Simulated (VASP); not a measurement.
# ZrO2 (Fm-3m) in VASP: further runs

The runs below take ZrO2 through single point, with PBE-based global hybrid with 5 % exact exchange, PBE-based global hybrid with 20 % exact exchange, PBE-based global hybrid with 35 % exact exchange.

Program: VASP 6.6.1. These are calculated values, not measurements. Logs are shortened: lines on timing, memory, paths and dates and some standing lists are left out, and cuts for length are marked.

### 1 The cell of the first run

Symmetry: Fm-3m, No. 225, cubic system. The conventional cell has a = 5.070 Å, b = 5.070 Å, c = 5.070 Å, α = 90.00°, β = 90.00°, γ = 90.00°. Zr (site symmetry m-3m) has 8 O at 2.20 Å within 2.9 Å. O (site symmetry -43m) has 4 Zr at 2.20 Å and 6 O at 2.54 Å within 2.9 Å.

### 2 Single point, PBE-based global hybrid with 5 % exact exchange

Contents of POSCAR:

```
ZrO2
1.0
    0.0000000000      2.5350000000      2.5350000000
    2.5350000000      0.0000000000      2.5350000000
    2.5350000000      2.5350000000      0.0000000000
Zr O
1 2
Direct
    0.0000000000      0.0000000000      0.0000000000
    0.2500000000      0.2500000000      0.2500000000
    0.7500000000      0.7500000000      0.7500000000
```

Contents of INCAR.step1:

```
PREC     = Accurate       # precision mode
ENCUT    = 520            # plane-wave cutoff, eV
EDIFF    = 1E-5           # SCF threshold, eV
ISMEAR   = 0              # smearing method
SIGMA    = 0.01           # smearing width, eV
LREAL    = F              # projectors in reciprocal space
LASPH    = T              # aspherical terms in the spheres
NELM     = 120            # most SCF steps
ALGO     = Normal         # electronic algorithm
ISIF     = 2              # what is computed and relaxed
LWAVE    = T              # write WAVECAR
LCHARG   = F              # write CHGCAR
NBANDS   = 19             # bands
GGA      = PE             # functional
GGA_COMPAT= F
```

Contents of INCAR.step2:

```
PREC     = Accurate       # precision mode
ENCUT    = 520            # plane-wave cutoff, eV
EDIFF    = 1E-6           # SCF threshold, eV
ISMEAR   = 0              # smearing method
SIGMA    = 0.01           # smearing width, eV
LREAL    = F              # projectors in reciprocal space
LASPH    = T              # aspherical terms in the spheres
NELM     = 120            # most SCF steps
ALGO     = Normal         # electronic algorithm
ISIF     = 2              # what is computed and relaxed
LWAVE    = F              # write WAVECAR
LCHARG   = F              # write CHGCAR
GGA      = PE             # functional
LHFCALC  = T              # exact exchange
AEXX     = 0.05           # exact-exchange fraction
PRECFOCK = Normal       
NBANDS   = 19             # bands
ISTART   = 1            
GGA_COMPAT= F
```

Contents of KPOINTS:

```
regular mesh
0
Gamma
  4 4 4
```

Potentials or basis: VASP PAW PBE potentials, release 64 (Zr_sv, O).

Command:

```bash
$ cat potpaw_PBE.64/Zr_sv/POTCAR potpaw_PBE.64/O/POTCAR > POTCAR
$ cp INCAR.step1 INCAR
$ mpirun -np 1 vasp_std > vasp.out
$ cp INCAR.step2 INCAR
$ mpirun -np 1 vasp_std > vasp.out
```

OUTCAR:

```text
PREC = Accurate
   ENCUT = 520
   EDIFF = 1E-6
   ISMEAR = 0
   LREAL = F
   LASPH = T
   NELM = 120
   ISIF = 2
   GGA = PE
   LHFCALC = T
   AEXX = 0.05
   PRECFOCK = Normal
   ISTART = 1

 ion  position               nearest neighbor table
   1  0.000  0.000  0.000-   3 2.20   3 2.20   3 2.20   2 2.20   3 2.20   2 2.20   2 2.20   2 2.20

   2  0.250  0.250  0.250-   1 2.20   1 2.20   1 2.20   1 2.20
   3  0.750  0.750  0.750-   1 2.20   1 2.20   1 2.20   1 2.20

  LATTYP: Found a face centered cubic cell.
 ALAT       =     5.0700000000

  Lattice vectors:

 A1 = (   0.0000000000,   2.5350000000,   2.5350000000)
 A2 = (   2.5350000000,   0.0000000000,   2.5350000000)
 A3 = (   2.5350000000,   2.5350000000,   0.0000000000)

Analysis of symmetry for initial positions (statically):
=====================================================================
 Subroutine PRICEL returns:
 Original cell was already a primitive cell.

 Routine SETGRP: Setting up the symmetry group for a
 face centered cubic supercell.

 Subroutine GETGRP returns: Found 48 space group operations
 (whereof 48 operations were pure point group operations)
 out of a pool of 48 trial point group operations.

The static configuration has the point symmetry O_h .

Analysis of symmetry for dynamics (positions and initial velocities):
=====================================================================
 Subroutine PRICEL returns:
 Original cell was already a primitive cell.

 Routine SETGRP: Setting up the symmetry group for a
 face centered cubic supercell.

 Subroutine GETGRP returns: Found 48 space group operations
 (whereof 48 operations were pure point group operations)
 out of a pool of 48 trial point group operations.

The dynamic configuration has the point symmetry O_h .

 Subroutine INISYM returns: Found 48 space group operations
 (whereof 48 operations are pure point group operations),
 and found     1 'primitive' translations

----------------------------------------------------------------------------------------

                                     Primitive cell

  volume of cell :      32.5810

  direct lattice vectors                    reciprocal lattice vectors
     0.000000000  2.535000000  2.535000000    -0.197238659  0.197238659  0.197238659
     2.535000000  0.000000000  2.535000000     0.197238659 -0.197238659  0.197238659
     2.535000000  2.535000000  0.000000000     0.197238659  0.197238659 -0.197238659

  length of vectors
     3.585031381  3.585031381  3.585031381     0.341627378  0.341627378  0.341627378

  position of ions in fractional coordinates (direct lattice)
     0.000000000  0.000000000  0.000000000
     0.250000000  0.250000000  0.250000000
     0.750000000  0.750000000  0.750000000

  ion indices of the primitive-cell ions
   primitive index   ion index
                 1           1
                 2           2
                 3           3

----------------------------------------------------------------------------------------

 KPOINTS: regular mesh

Automatic generation of k-mesh.
 Grid dimensions read from file:
 generate k-points for:    4    4    4

 Generating k-lattice:

  Cartesian coordinates                     Fractional coordinates (reciprocal lattice)
    -0.049309665  0.049309665  0.049309665     0.250000000  0.000000000  0.000000000
     0.049309665 -0.049309665  0.049309665     0.000000000  0.250000000  0.000000000
     0.049309665  0.049309665 -0.049309665     0.000000000  0.000000000  0.250000000

  Length of vectors
     0.085406845  0.085406845  0.085406845

  Shift w.r.t. Gamma in fractional coordinates (k-lattice)
     0.000000000  0.000000000  0.000000000

 Subroutine IBZKPT returns following result:
 ===========================================

 Found      8 irreducible k-points:

 Following reciprocal coordinates:
            Coordinates               Weight
  0.000000  0.000000  0.000000      1.000000
  0.250000  0.000000  0.000000      8.000000
  0.500000  0.000000  0.000000      4.000000
  0.250000  0.250000  0.000000      6.000000
  0.500000  0.250000  0.000000     24.000000
 -0.250000  0.250000  0.000000     12.000000
  0.500000  0.500000  0.000000      3.000000
 -0.250000  0.500000  0.250000      6.000000
   k-points           NKPTS =      8   k-points in BZ     NKDIM =     64   number of bands    NBANDS=     19
   number of dos      NEDOS =    301   number of ions     NIONS =      3
   total plane-waves  NPLWV =  21952
   dimension x,y,z NGX =    28 NGY =   28 NGZ =   28
   dimension x,y,z NGXF=    56 NGYF=   56 NGZF=   56
   ions per type =               1   2
   NGX,Y,Z   is equivalent  to a cutoff of  12.98, 12.98, 12.98 a.u.
   NGXF,Y,Z  is equivalent  to a cutoff of  25.97, 25.97, 25.97 a.u.
 SYSTEM =  unknown system
   PREC   = accura    normal or accurate (medium, high low for compatibility)
   ISTART =      1    job   : 0-new  1-cont  2-samecut
   ICHARG =      0    charge: 1-file 2-atom 10-const
   ISPIN  =      1    spin polarized calculation?
   LNONCOLLINEAR =      F non collinear calculations
   LSORBIT =      F    spin-orbit coupling
   LASPH  =      T    aspherical Exc in radial PAW
   ENCUT  =  520.0 eV  38.22 Ry    6.18 a.u.   6.67  6.67  6.67*2*pi/ulx,y,z
   NELM   =    120;   NELMIN=  2; NELMDL=  0     # of ELM steps
   EDIFF  = 0.1E-05   stopping-criterion for ELM
   LREAL  =      F    real-space projection
   EDIFFG = 0.1E-04   stopping-criterion for IOM
   NSW    =      0    number of steps for IOM
   IBRION =     -1    ionic relax: 0-MD 1-quasi-New 2-CG
   NFREE  =      0    steps in history (QN), initial steepest desc. (CG)
   ISIF   =      2    stress and relaxation
   ISYM   =      3    0-nonsym 1-usesym 2-fastsym
   POTIM  = 0.5000    time-step for ionic-motion
   TEBEG  =    0.0;   TEEND  =   0.0 temperature during run
   PSTRESS=    0.0 pullay stress
   NELECT =      24.0000    total number of electrons
   NUPDOWN=      -1.0000    fix difference up-down
   EMIN   =  10.00;   EMAX   =-10.00  energy-range for DOS
   EFERMI =   0.00;   METHOD = LEGACY
   ISMEAR =     0;   SIGMA  =   0.01  broadening in eV -4-tet -1-fermi 0-gaus
   EFERMI_NEDOS =   21; number of points for ismear=-14 and -15
   IALGO  =     38    algorithm
   IMIX   =      1    mixing-type and parameters
     AMIX     =   0.40;   BMIX     =  1.00
     AMIX_MAG =   1.60;   BMIX_MAG =  1.00
  volume/ion in A,a.u.               =      10.86        73.29
  Fermi-wavevector in a.u.,A,eV,Ry     =   1.478509  2.793977 29.742181  2.185989
  Thomas-Fermi vector in A             =   2.592781
   LORBIT       =      0    0 simple, 1 ext, 2 COOP (PROOUT), +10 PAW based schemes
   GGA     = PE    functional components
   LHFCALC =     T    Hartree Fock is set to
   PRECFOCK=normal    Normal, Fast or Accurate (Low or Medium for compatibility)
   ENCUT4O =  -1.0   cutoff for four orbital integrals eV
   NKREDX  =     1    reduce k-point grid by
   NKREDY  =     1    reduce k-point grid by
   NKREDZ  =     1    reduce k-point grid by
   AEXX    =    0.0500 exact exchange contribution
   HFSCREEN=    0.0000 screening length (either q_TF or 0.3 A-1)
   HFSCREENC=   0.0000 screening length for correlation (either q_TF or 0.3 A-1)
   ENCUTFOCK=  -1.0 apply spherical cutoff to Coloumb kernel
   IVDW    =     0    specifies the selected vdW correction
   LEPSILON=     F    determine dielectric tensor
   LRPA    =     F    only Hartree local field effects (RPA)
 non-spin polarized calculation
 Gauss-broadening in eV      SIGMA  =   0.01
  energy-cutoff  :      520.00
  volume of cell :       32.58
 maximum number of plane-waves:       893
 NGX is ok and might be reduce to    28
  NGX = 20; NGY = 20; NGZ = 20

 number of electron      23.9999991 magnetization

 Free energy of the ion-electron system (eV)
  ---------------------------------------------------
  ext. energy  EPLUGINS =         0.00000000
  ---------------------------------------------------
  free energy    TOTEN  =       -30.16610749 eV

  energy without entropy =      -30.16610749  energy(sigma->0) =      -30.16610749

 E-fermi :   7.1967     XC(G=0): -11.3382

 val. band max:        7.0872719181   @ k =   0.5000   0.5000   0.0000
 cond. band min:      10.9386766289   @ k =   0.0000   0.0000   0.0000
 fundamental gap:      3.8514047108
 Fermi energy:         7.1966643121

 k-point     1 :       0.0000    0.0000    0.0000
  band No.  band energies     occupation
      1     -41.5368      2.00000
      2     -19.0720      2.00000
      3     -19.0720      2.00000
      4     -19.0720      2.00000
      5     -11.5166      2.00000
      6      -8.8824      2.00000
[... 11 lines left out ...]
     18      17.1404      0.00000
     19      22.0538      0.00000

 k-point     2 :       0.2500    0.0000    0.0000
  band No.  band energies     occupation
      1     -41.5114      2.00000
      2     -19.4704      2.00000
      3     -19.1104      2.00000
      4     -19.1104      2.00000
      5     -10.7985      2.00000
      6      -9.3280      2.00000
[... 11 lines left out ...]
     18      16.7916      0.00000
     19      21.0883      0.00000

 k-point     3 :       0.5000    0.0000    0.0000
  band No.  band energies     occupation
      1     -41.4858      2.00000
      2     -19.8191      2.00000
      3     -19.1485      2.00000
      4     -19.1485      2.00000
      5     -10.5364      2.00000
      6      -9.2069      2.00000
[... 11 lines left out ...]
     18      16.6247      0.00000
     19      21.8336      0.00000

 k-point     4 :       0.2500    0.2500    0.0000
  band No.  band energies     occupation
      1     -41.5029      2.00000
      2     -19.5098      2.00000
      3     -19.1679      2.00000
      4     -19.1679      2.00000
      5     -10.4396      2.00000
      6      -9.5766      2.00000
[... 11 lines left out ...]
     18      16.2681      0.00000
     19      22.2680      0.00000

 k-point     5 :       0.5000    0.2500    0.0000
  band No.  band energies     occupation
      1     -41.4773      2.00000
      2     -19.7245      2.00000
      3     -19.3524      2.00000
      4     -19.2057      2.00000
      5     -10.0309      2.00000
      6      -9.5434      2.00000
[... 11 lines left out ...]
     18      18.5877      0.00000
     19      22.3818      0.00000

 k-point     6 :      -0.2500    0.2500    0.0000
  band No.  band energies     occupation
      1     -41.4858      2.00000
      2     -19.6136      2.00000
      3     -19.3818      2.00000
      4     -19.1489      2.00000
      5     -10.0942      2.00000
      6      -9.6317      2.00000
[... 11 lines left out ...]
     18      18.3327      0.00000
     19      22.1810      0.00000

 k-point     7 :       0.5000    0.5000    0.0000
  band No.  band energies     occupation
      1     -41.4689      2.00000
      2     -19.8789      2.00000
      3     -19.2622      2.00000
      4     -19.2622      2.00000
      5     -10.1420      2.00000
      6      -9.2826      2.00000
[... 11 lines left out ...]
     18      21.2012      0.00000
     19      21.3534      0.00000

 k-point     8 :      -0.2500    0.5000    0.2500
  band No.  band energies     occupation
      1     -41.4689      2.00000
      2     -19.5850      2.00000
      3     -19.5850      2.00000
      4     -19.2664      2.00000
      5      -9.6940      2.00000
      6      -9.6940      2.00000
[... 11 lines left out ...]
     18      19.9912      0.00000
     19      23.7385      0.00000

------------------------ aborting loop because EDIFF is reached ----------------------------------------

  FORCE on cell =-STRESS in cart. coord.  units (eV):
  Direction    XX          YY          ZZ          XY          YZ          ZX
  --------------------------------------------------------------------------------------
  -------------------------------------------------------------------------------------
  Total        1.1571700      1.1571700      1.1571700     -0.0000000      0.0000000      0.0000000
  in kB       56.9041390     56.9041390     56.9041390     -0.0000000      0.0000000      0.0000000
  external PRESSURE =      56.9041390 kB  Pullay stress =       0.0000000 kB

 VOLUME and BASIS-vectors are now :
 -----------------------------------------------------------------------------
  energy-cutoff  :      520.00
  volume of cell :       32.58
      direct lattice vectors                 reciprocal lattice vectors
     0.000000000  2.535000000  2.535000000    -0.197238659  0.197238659  0.197238659
     2.535000000  0.000000000  2.535000000     0.197238659 -0.197238659  0.197238659
     2.535000000  2.535000000  0.000000000     0.197238659  0.197238659 -0.197238659

 POSITION                                       TOTAL-FORCE (eV/Angst)
 -----------------------------------------------------------------------------------
      0.00000      0.00000      0.00000         0.000000     -0.000000     -0.000000
      1.26750      1.26750      1.26750        -0.000000      0.000000     -0.000000
      3.80250      3.80250      3.80250        -0.000000      0.000000      0.000000
 -----------------------------------------------------------------------------------
    total drift:                                0.000000      0.000000      0.000000

  FREE ENERGIE OF THE ION-ELECTRON SYSTEM (eV)
  ---------------------------------------------------
  free  energy   TOTEN  =       -30.1661074907 eV

  energy  without entropy=      -30.1661074907  energy(sigma->0) =      -30.16610749
```

Wall time 6.2 min (1 thread of Intel Xeon 8259CL, shared host); peak memory 0.17 GiB.

Results:

| Quantity | Value |
| --- | --- |
| Free energy | -30.1661 eV |
| Pressure | 5.7 GPa |
| Band gap on the k mesh | 3.85 eV (least direct gap 4.30 eV) |

Caveat: the k points lie up to 0.54 Å⁻¹ apart; the PAW data sets were made with another functional, which shifts forces and pressure a little.

(Continued in part 2 of 2.)
